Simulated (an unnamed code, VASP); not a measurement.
## ZnF2 in VASP and in the unnamed code

File INCAR:

```
SYSTEM = ZnF2
ALGO = Normal
EDIFF = 1E-6
ENCUT = 600
GGA = PE
GGA_COMPAT = .False.
ISIF = 2
ISMEAR = 0
LASPH = .True.
LCHARG = .False.
LREAL = .False.
LWAVE = .False.
NBANDS = 35
NELM = 120
PREC = Accurate
SIGMA = 0.01
```

Contents of KPOINTS:

```
k-points
0
Gamma
  4 4 6
  0 0 0
```

File POSCAR:

```
ZnF2
1.0
    4.7026857201      0.0000000000      0.0000000000
    0.0000000000      4.7026857201      0.0000000000
    0.0000000000      0.0000000000      3.1106541027
Zn F
2 4
Direct
    0.0000000000      0.0000000000      0.0000000000
    0.5000000000      0.5000000000      0.5000000000
    0.3043954841      0.3043954841      0.0000000000
    0.1956045159      0.8043954841      0.5000000000
    0.8043954841      0.1956045159      0.5000000000
    0.6956045159      0.6956045159      0.0000000000
```

Input for the unnamed code:

```yaml
crystal:
  lattice:
    - [4.7026857201, 0.0, 0.0]
    - [0.0, 4.7026857201, 0.0]
    - [0.0, 0.0, 3.1106541027]
  atoms:
    - { symbol: Zn, position: [0.0, 0.0, 0.0] }
    - { symbol: Zn, position: [0.5, 0.5, 0.5] }
    - { symbol: F, position: [0.3043954841, 0.3043954841, 0.0] }
    - { symbol: F, position: [0.1956045159, 0.8043954841, 0.5] }
    - { symbol: F, position: [0.8043954841, 0.1956045159, 0.5] }
    - { symbol: F, position: [0.6956045159, 0.6956045159, 0.0] }
kpoints:
  mp_grid: { grid: [4, 4, 6] }
hamiltonian:
  xc: pbe
scf:
  occupations: { method: fixed }
  n_extra_bands: 5
output:
  forces: true
  stress: true
  eigenvalues: true
```

Alike in both runs: task single point; functional PBE; k mesh 4 × 4 × 6; no spin polarisation.

|  | VASP | unnamed code |
| --- | --- | --- |
| version | VASP 6.6.1 | unnamed code |
| potentials or method | VASP PAW PBE potentials, release 64 (Zn, F) | plane waves, PAW |
| plane-wave cutoff (eV) | 600 | 420 |
| occupations | gaussian, width 0.01 eV | fixed |
| valence electrons in the cell | 52 | 52 |

The unnamed code gave:

```
gap on the k mesh at the Fermi level (eV)                     : 3.64
pressure (GPa)                                                : 7.3
traceless stress, the component that is largest in VASP (GPa) : 1.09
rms of the force components (eV/Å)                            : 0.057
```

Estimate VASP's values.

gap on the k mesh at the Fermi level (eV): 3.56; pressure (GPa): 8.0; traceless stress, the component that is largest in VASP (GPa): 1.35; rms of the force components (eV/Å): 0.065.

Atom by atom the forces differ by 0.009 eV/Å (rms over components).

Time and hardware:

- unnamed code: 1.4 s of wall time on 2 threads of an Arm Neoverse V2, started by `dft run input.yaml --threads 2 --pin off --max-ram 3686MiB --backend cpu --events-out ev --progress --plain --runs-dir out`.

Each time is that of a single run on a host shared with other jobs, which can slow it. A time includes anything else that the run computed. The unnamed code was a development build. These times show the scale of the cost.
